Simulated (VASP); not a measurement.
## Eu: relaxation of cell and atoms with PBE

Crystal: Eu.

```
CELL_PARAMETERS angstrom
0.00000 2.76421 2.76421
2.76421 0.00000 2.76421
2.76421 2.76421 0.00000
ATOMIC_POSITIONS crystal
Eu 0.00000 0.00000 0.00000
```

This isn't the form of Eu at room conditions, which is bcc.

```yaml
Program: VASP 6.6.1
Task: relaxation of cell and atoms
Functional: PBE
Potentials_or_basis: VASP PAW PBE potentials, release 64 (Eu)
Cutoff: 600 eV
k_mesh: 12 × 12 × 12
Occupations: fermi-dirac, width 0.08 eV
Spin: collinear spin, ferromagnetic start
Starting_moments: "[7.0] μB"
Dipole_correction: no
Further_INCAR_settings: ALGO = Normal; EDIFF = 1e-07; IBRION = 2; EDIFFG = -0.005; NSW = 60; ISIF = 3
```

```json
{
 "Relaxed volume": "40.98 Å³/atom",
 "Relaxed cell": "a = 3.870 Å, b = 3.870 Å, c = 3.870 Å, α = 60.00°, β = 60.00°, γ = 60.00°",
 "Space group after relaxing (to 0.1 Å)": "Fm-3m (No. 225)",
 "Energy gained by relaxing": "1.8 meV/atom",
 "Ionic steps": "4",
 "Pressure after relaxing": "0.0 GPa",
 "Net moment": "7.49 μB per cell",
 "Site moments": "Eu +6.72 μB",
 "Valence electrons inside the program's atomic spheres": "Eu 14.74"
}
```

Step by step:
| step | energy change (eV) | largest force (eV/Å) | pressure (GPa) | volume (Å³) |
| --- | --- | --- | --- | --- |
| 1 | 0.0000 | 0.0000 | -0.43 | 42.24 |
| 2 | -0.0014 | 0.0000 | -0.21 | 41.56 |
| 3 | -0.0018 | 0.0000 | -0.02 | 41.05 |
| 4 | -0.0018 | 0.0000 | 0.00 | 40.98 |

Final structure:
```
CELL_PARAMETERS angstrom
0.00000 2.73652 2.73652
2.73652 0.00000 2.73652
2.73652 2.73652 0.00000
ATOMIC_POSITIONS crystal
Eu 0.00000 0.00000 0.00000
```

Levels at points of the mesh, in eV from the Fermi level:
Spin up:
| k point | band 9 | band 10 | band 11 | band 12 | band 13 | band 14 | band 15 | band 16 |
| --- | --- | --- | --- | --- | --- | --- | --- | --- |
| (0.00, 0.00, 0.00) | -0.50 | -0.37 | -0.37 | -0.37 | 1.80 | 1.80 | 1.80 | 3.78 |
| (0.50, 0.00, 0.00) | -0.46 | -0.38 | -0.38 | -0.37 | 0.68 | 1.64 | 1.64 | 5.22 |
| (0.50, 0.50, 0.00) | -0.52 | -0.48 | -0.40 | -0.40 | -0.38 | 1.96 | 5.25 | 5.64 |
Spin down:
| k point | band 2 | band 3 | band 4 | band 5 | band 6 | band 7 | band 8 | band 9 |
| --- | --- | --- | --- | --- | --- | --- | --- | --- |
| (0.00, 0.00, 0.00) | -17.76 | -17.76 | -17.76 | -3.46 | 2.97 | 2.97 | 2.97 | 3.79 |
| (0.50, 0.00, 0.00) | -18.36 | -17.84 | -17.84 | -0.81 | 1.60 | 2.72 | 2.72 | 3.86 |
| (0.50, 0.50, 0.00) | -18.32 | -17.98 | -17.98 | -0.69 | 0.41 | 2.92 | 4.14 | 4.14 |

Wall time 7.5 min on 1 thread of Intel(R) Xeon(R) Platinum 8559C (Emerald Rapids) (shared host), peak memory 0.29 GiB.

Caveat: spin-orbit coupling is left out, which moves the levels of the heavy elements; semilocal functionals describe open f shells poorly, which spoils levels, moments and volumes. The state reached can hang on the start; a lower one may exist.
